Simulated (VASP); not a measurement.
**Mg: single point with PBEsol**

Mg:

```xyz
1
Lattice="-1.7779 1.7779 1.7779 1.7779 -1.7779 1.7779 1.7779 1.7779 -1.7779" Properties=species:S:1:pos:R:3 pbc="T T T"
Mg    0.0000    0.0000    0.0000
```

This isn't the form of Mg at room conditions, which is hcp.

| Quantity | Value |
| --- | --- |
| Program | VASP 6.6.1 |
| Task | single point |
| Functional | PBEsol |
| Potentials or basis | VASP PAW PBE potentials, release 64 (Mg) |
| Cutoff | 600 eV |
| k mesh | 20 × 20 × 20 |
| Occupations | gaussian, width 0.1 eV |
| Spin | no spin polarisation |
| Dipole correction | no |
| Further INCAR settings | ALGO = Normal; EDIFF = 1e-06; NBANDS = 7 |

```
Pressure               : -0.1 GPa
Band gap on the k mesh : zero (bands 1 and 2 overlap by 4.82 eV)
```

Levels at points of the mesh, in eV from the Fermi level:
| k point | band 1 | band 2 | band 3 | band 4 | band 5 | band 6 |
| --- | --- | --- | --- | --- | --- | --- |
| (0.00, 0.00, 0.00) | -7.07 | 13.10 | 13.10 | 13.10 | 15.14 | 15.14 |
| (0.50, 0.00, 0.00) | -1.56 | -0.95 | 8.65 | 9.44 | 10.29 | 11.63 |
| (0.50, 0.50, 0.50) | 3.87 | 3.87 | 3.87 | 3.97 | 3.97 | 7.70 |

Wall time 28 s on 1 thread of Intel Xeon 8481C, on a shared host, peak memory 0.19 GiB.

Caveat: the PAW data sets were made with another functional, which shifts forces and pressure a little.
